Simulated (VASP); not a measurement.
# WSe2 (l.a) in VASP: single point with LDA

Aim: the single point of WSe2 (l.a) with LDA.

All numbers are computed with VASP 6.6.1; they aren't measurements. Logs are shortened: lines on timing, memory, paths and dates and some standing lists are left out, and cuts for length are marked.

### 1 The cell of the first run

The cell holds a slab with vacuum, 3 atoms: a = 3.214 Å, b = 3.214 Å, c = 24.560 Å, α = 90.00°, β = 90.00°, γ = 120.00°.

### 2 Single point, LDA

INCAR reads:

```
SYSTEM = WSe2
ALGO     = Normal         ! electronic algorithm
DIPOL    = 0.5 0.5 0.374
EDIFF    = 1E-6           ! SCF threshold, eV
ENCUT    = 400            ! plane-wave cutoff, eV
GGA_COMPAT= .False.      
IDIPOL   = 3            
ISIF     = 2              ! what is computed and relaxed
ISMEAR   = 0              ! smearing method
LASPH    = .True.         ! aspherical terms in the spheres
LCHARG   = .True.         ! write CHGCAR
LDIPOL   = .True.       
LELF     = .True.         ! ELF
LREAL    = .False.        ! projectors in reciprocal space
LVACPOTAV= .True.       
LVHAR    = .True.       
LWAVE    = .False.        ! write WAVECAR
NBANDS   = 20             ! bands
NELM     = 120            ! most SCF steps
NELMDL   = -8           
PREC     = Accurate       ! precision mode
SIGMA    = 0.04           ! smearing width, eV
```

KPOINTS reads:

```
k-points
0
Gamma
  12 12 1
  0 0 0
```

POSCAR reads:

```
WSe2
1.0
    3.2142827939      0.0000000000      0.0000000000
   -1.6071413970      2.7836505545      0.0000000000
    0.0000000000      0.0000000000     24.5600000000
Se W
2 1
Direct
    0.6666666667      0.3333333333      0.3061343694
    0.6666666667      0.3333333333      0.4428751203
    0.3333333333      0.6666666667      0.3744318586
```

Potentials or basis: VASP PAW LDA potentials, release 64 (Se, W_sv).

Command:

```sh
$ cat potpaw_LDA.64/Se/POTCAR potpaw_LDA.64/W_sv/POTCAR > POTCAR
$ mpirun -np 1 vasp_std > vasp.out
```

OUTCAR:

```text
SYSTEM = WSe2
   EDIFF = 1E-6
   ENCUT = 400
   ISIF = 2
   ISMEAR = 0
   LASPH = .True.
   LREAL = .False.
   NELM = 120
   NELMDL = -8
   PREC = Accurate

 ion  position               nearest neighbor table
   1  0.667  0.333  0.306-   3 2.50   3 2.50   3 2.50
   2  0.667  0.333  0.443-   3 2.50   3 2.50   3 2.50
   3  0.333  0.667  0.374-   1 2.50   1 2.50   1 2.50   2 2.50   2 2.50   2 2.50

  LATTYP: Found a hexagonal cell.
 ALAT       =     3.2142827939
 C/A-ratio  =     7.6408958311

  Lattice vectors:

 A1 = (   3.2142827939,   0.0000000000,   0.0000000000)
 A2 = (  -1.6071413970,   2.7836505545,   0.0000000000)
 A3 = (   0.0000000000,   0.0000000000,  24.5600000000)

Analysis of symmetry for initial positions (statically):
=====================================================================
 Subroutine PRICEL returns:
 Original cell was already a primitive cell.

 Routine SETGRP: Setting up the symmetry group for a
 hexagonal supercell.

 Subroutine GETGRP returns: Found  6 space group operations
 (whereof  6 operations were pure point group operations)
 out of a pool of 24 trial point group operations.

The static configuration has the point symmetry C_3v.

Analysis of symmetry for dynamics (positions and initial velocities):
=====================================================================
 Subroutine PRICEL returns:
 Original cell was already a primitive cell.

 Routine SETGRP: Setting up the symmetry group for a
 hexagonal supercell.

 Subroutine GETGRP returns: Found  6 space group operations
 (whereof  6 operations were pure point group operations)
 out of a pool of 24 trial point group operations.

The dynamic configuration has the point symmetry C_3v.

 Subroutine INISYM returns: Found  6 space group operations
 (whereof  6 operations are pure point group operations),
 and found     1 'primitive' translations

----------------------------------------------------------------------------------------

                                     Primitive cell

  volume of cell :     219.7491

  direct lattice vectors                    reciprocal lattice vectors
     3.214282794  0.000000000  0.000000000     0.311111394  0.179620247  0.000000000
    -1.607141397  2.783650554  0.000000000     0.000000000  0.359240494  0.000000000
     0.000000000  0.000000000 24.560000000     0.000000000  0.000000000  0.040716612

  length of vectors
     3.214282794  3.214282794 24.560000000     0.359240494  0.359240494  0.040716612

  position of ions in fractional coordinates (direct lattice)
     0.666666667  0.333333333  0.306134369
     0.666666667  0.333333333  0.442875120
     0.333333333  0.666666667  0.374431859

  ion indices of the primitive-cell ions
   primitive index   ion index
                 1           1
                 2           2
                 3           3

----------------------------------------------------------------------------------------

 KPOINTS: k-points

Automatic generation of k-mesh.
 Grid dimensions read from file:
 generate k-points for:   12   12    1

 Generating k-lattice:

  Cartesian coordinates                     Fractional coordinates (reciprocal lattice)
     0.025925949  0.014968354  0.000000000     0.083333333  0.000000000  0.000000000
     0.000000000  0.029936708  0.000000000     0.000000000  0.083333333  0.000000000
     0.000000000  0.000000000  0.040716612     0.000000000  0.000000000  1.000000000

  Length of vectors
     0.029936708  0.029936708  0.040716612

  Shift w.r.t. Gamma in fractional coordinates (k-lattice)
     0.000000000  0.000000000  0.000000000

 Subroutine IBZKPT returns following result:
 ===========================================

 Found     19 irreducible k-points:

 Following reciprocal coordinates:
            Coordinates               Weight
  0.000000  0.000000  0.000000      1.000000
  0.083333  0.000000  0.000000      6.000000
  0.166667  0.000000  0.000000      6.000000
  0.250000  0.000000  0.000000      6.000000
  0.333333  0.000000  0.000000      6.000000
  0.416667  0.000000  0.000000      6.000000
[... 11 lines left out ...]
  0.333333  0.250000  0.000000     12.000000
  0.333333  0.333333  0.000000      2.000000
   k-points           NKPTS =     19   k-points in BZ     NKDIM =     19   number of bands    NBANDS=     20
   number of dos      NEDOS =    301   number of ions     NIONS =      3
   total plane-waves  NPLWV =  92160
   dimension x,y,z NGX =    24 NGY =   24 NGZ =  160
   dimension x,y,z NGXF=    48 NGYF=   48 NGZF=  320
   ions per type =               2   1
   NGX,Y,Z   is equivalent  to a cutoff of  12.41, 12.41, 10.83 a.u.
   NGXF,Y,Z  is equivalent  to a cutoff of  24.83, 24.83, 21.66 a.u.
 SYSTEM =  WSe2
   PREC   = accura    normal or accurate (medium, high low for compatibility)
   ISTART =      0    job   : 0-new  1-cont  2-samecut
   ICHARG =      2    charge: 1-file 2-atom 10-const
   ISPIN  =      1    spin polarized calculation?
   LNONCOLLINEAR =      F non collinear calculations
   LSORBIT =      F    spin-orbit coupling
   LASPH  =      T    aspherical Exc in radial PAW
   ENCUT  =  400.0 eV  29.40 Ry    5.42 a.u.   5.24  5.24 40.05*2*pi/ulx,y,z
   NELM   =    120;   NELMIN=  2; NELMDL= -8     # of ELM steps
   EDIFF  = 0.1E-05   stopping-criterion for ELM
   LREAL  =      F    real-space projection
   EDIFFG = 0.1E-04   stopping-criterion for IOM
   NSW    =      0    number of steps for IOM
   IBRION =     -1    ionic relax: 0-MD 1-quasi-New 2-CG
   NFREE  =      0    steps in history (QN), initial steepest desc. (CG)
   ISIF   =      2    stress and relaxation
   ISYM   =      2    0-nonsym 1-usesym 2-fastsym
   POTIM  = 0.5000    time-step for ionic-motion
   TEBEG  =    0.0;   TEEND  =   0.0 temperature during run
   PSTRESS=    0.0 pullay stress
   NELECT =      26.0000    total number of electrons
   NUPDOWN=      -1.0000    fix difference up-down
   EMIN   =  10.00;   EMAX   =-10.00  energy-range for DOS
   EFERMI =   0.00;   METHOD = LEGACY
   ISMEAR =     0;   SIGMA  =   0.04  broadening in eV -4-tet -1-fermi 0-gaus
   EFERMI_NEDOS =   21; number of points for ismear=-14 and -15
   IALGO  =     38    algorithm
   IMIX   =      4    mixing-type and parameters
     AMIX     =   0.40;   BMIX     =  1.00
     AMIX_MAG =   1.60;   BMIX_MAG =  1.00
  volume/ion in A,a.u.               =      73.25       494.31
  Fermi-wavevector in a.u.,A,eV,Ry     =   0.803693  1.518760  8.788310  0.645923
  Thomas-Fermi vector in A             =   1.911609
   LORBIT       =      0    0 simple, 1 ext, 2 COOP (PROOUT), +10 PAW based schemes
   GGA     = CA    functional components
   LHFCALC =     F    Hartree Fock is set to
   AEXX    =    0.0000 exact exchange contribution
   IVDW    =     0    specifies the selected vdW correction
   LEPSILON=     F    determine dielectric tensor
   LRPA    =     F    only Hartree local field effects (RPA)
 non-spin polarized calculation
 Gauss-broadening in eV      SIGMA  =   0.04
  energy-cutoff  :      400.00
  volume of cell :      219.75
 maximum number of plane-waves:      4028
 NGX is ok and might be reduce to    24
   NGX = 11   NGY = 11   NGZ = 81

 dipolmoment           0.000000      0.000000      0.000006 electrons x Angstroem

 number of electron      26.0000001 magnetization

 dipolmoment           0.000000      0.000000     -0.000172 electrons x Angstroem

 Free energy of the ion-electron system (eV)
  ---------------------------------------------------
  ext. energy  EPLUGINS =         0.00000000
  ---------------------------------------------------
  free energy    TOTEN  =       -24.11134284 eV

  energy without entropy =      -24.11134284  energy(sigma->0) =      -24.11134284

 E-fermi :  -1.9993     XC(G=0):  -3.4168

 val. band max:       -2.2233766623   @ k =   0.3333   0.3333   0.0000
 cond. band min:      -0.5922095865   @ k =   0.1667   0.1667   0.0000
 fundamental gap:      1.6311670758
 Fermi energy:        -1.9993332926

 k-point     1 :       0.0000    0.0000    0.0000
  band No.  band energies     occupation
      1     -75.6677      2.00000
      2     -40.2437      2.00000
      3     -40.0265      2.00000
      4     -40.0265      2.00000
      5     -17.2943      2.00000
      6     -15.9794      2.00000
[... 12 lines left out ...]
     19       2.7050      0.00000
     20       3.1779      0.00000

 k-point     2 :       0.0833    0.0000    0.0000
  band No.  band energies     occupation
      1     -75.6667      2.00000
      2     -40.2396      2.00000
      3     -40.0476      2.00000
      4     -40.0314      2.00000
      5     -17.1785      2.00000
      6     -15.9208      2.00000
[... 12 lines left out ...]
     19       2.8527      0.00000
     20       3.3697      0.00000

 k-point     3 :       0.1667    0.0000    0.0000
  band No.  band energies     occupation
      1     -75.6639      2.00000
      2     -40.2285      2.00000
      3     -40.1046      2.00000
      4     -40.0447      2.00000
      5     -16.8458      2.00000
      6     -15.7527      2.00000
[... 12 lines left out ...]
     19       3.2660      0.00000
     20       3.7967      0.00000

 k-point     4 :       0.2500    0.0000    0.0000
  band No.  band energies     occupation
      1     -75.6601      2.00000
      2     -40.2133      2.00000
      3     -40.1815      2.00000
      4     -40.0628      2.00000
      5     -16.3421      2.00000
      6     -15.5007      2.00000
[... 314 lines left out ...]
 k-point    18 :       0.3333    0.2500    0.0000
  band No.  band energies     occupation
      1     -75.6511      2.00000
      2     -40.2795      2.00000
      3     -40.1876      2.00000
      4     -40.1772      2.00000
      5     -14.7873      2.00000
      6     -14.7315      2.00000
[... 12 lines left out ...]
     19       5.1274      0.00000
     20       6.2596      0.00000

 k-point    19 :       0.3333    0.3333    0.0000
  band No.  band energies     occupation
      1     -75.6506      2.00000
      2     -40.2552      2.00000
      3     -40.2247      2.00000
      4     -40.1751      2.00000
      5     -14.6838      2.00000
      6     -14.6735      2.00000
[... 12 lines left out ...]
     19       4.5261      0.00000
     20       6.4674      0.00000

------------------------ aborting loop because EDIFF is reached ----------------------------------------

  FORCE on cell =-STRESS in cart. coord.  units (eV):
  Direction    XX          YY          ZZ          XY          YZ          ZX
  --------------------------------------------------------------------------------------
  -------------------------------------------------------------------------------------
  Total        1.1576798      1.1576798      0.2495135     -0.0000000      0.0000000      0.0000000
  in kB        8.4405720      8.4405720      1.8191878     -0.0000000      0.0000000      0.0000000
  external PRESSURE =       6.2334439 kB  Pullay stress =       0.0000000 kB

 VOLUME and BASIS-vectors are now :
 -----------------------------------------------------------------------------
  energy-cutoff  :      400.00
  volume of cell :      219.75
      direct lattice vectors                 reciprocal lattice vectors
     3.214282794  0.000000000  0.000000000     0.311111394  0.179620247  0.000000000
    -1.607141397  2.783650554  0.000000000     0.000000000  0.359240494  0.000000000
     0.000000000  0.000000000 24.560000000     0.000000000  0.000000000  0.040716612

 POSITION                                       TOTAL-FORCE (eV/Angst)
 -----------------------------------------------------------------------------------
      1.60714      0.92788      7.51866        -0.000000      0.000000     -0.110093
      1.60714      0.92788     10.87701        -0.000000     -0.000000      0.053827
     -0.00000      1.85577      9.19605         0.000000      0.000000      0.056267
 -----------------------------------------------------------------------------------
    total drift:                               -0.000000      0.000000     -0.000062

  FREE ENERGIE OF THE ION-ELECTRON SYSTEM (eV)
  ---------------------------------------------------
  free  energy   TOTEN  =       -24.1113428422 eV

  energy  without entropy=      -24.1113428422  energy(sigma->0) =      -24.11134284

 vacuum level on the upper side and lower side of the slab         3.111         3.114
```

Wall time 2.8 min (1 thread of Intel Xeon 8259CL, shared host); peak memory 0.25 GiB.

Results:

```yaml
Free_energy: -24.1113 eV
Largest_force: 0.110 eV/Å
Band_gap_on_the_k_mesh: 1.63 eV, indirect (least direct gap 1.90 eV)
```

Forces on the atoms (eV/Å):
```
Se   0.000  0.000 -0.110
Se   0.000  0.000  0.054
W    0.000  0.000  0.056
```

Levels at points of the mesh, in eV from the valence-band top:
| k point | band 11 | band 12 | band 13 | band 14 | band 15 | band 16 |
| --- | --- | --- | --- | --- | --- | --- |
| (0.00, 0.00, 0.00) | -1.06 | -1.06 | -0.58 | 3.24 | 3.24 | 3.42 |
| (0.50, 0.00, 0.00) | -2.27 | -1.02 | -0.68 | 2.74 | 2.95 | 3.81 |

Caveat: spin-orbit coupling is left out, which moves the levels of the heavy elements.
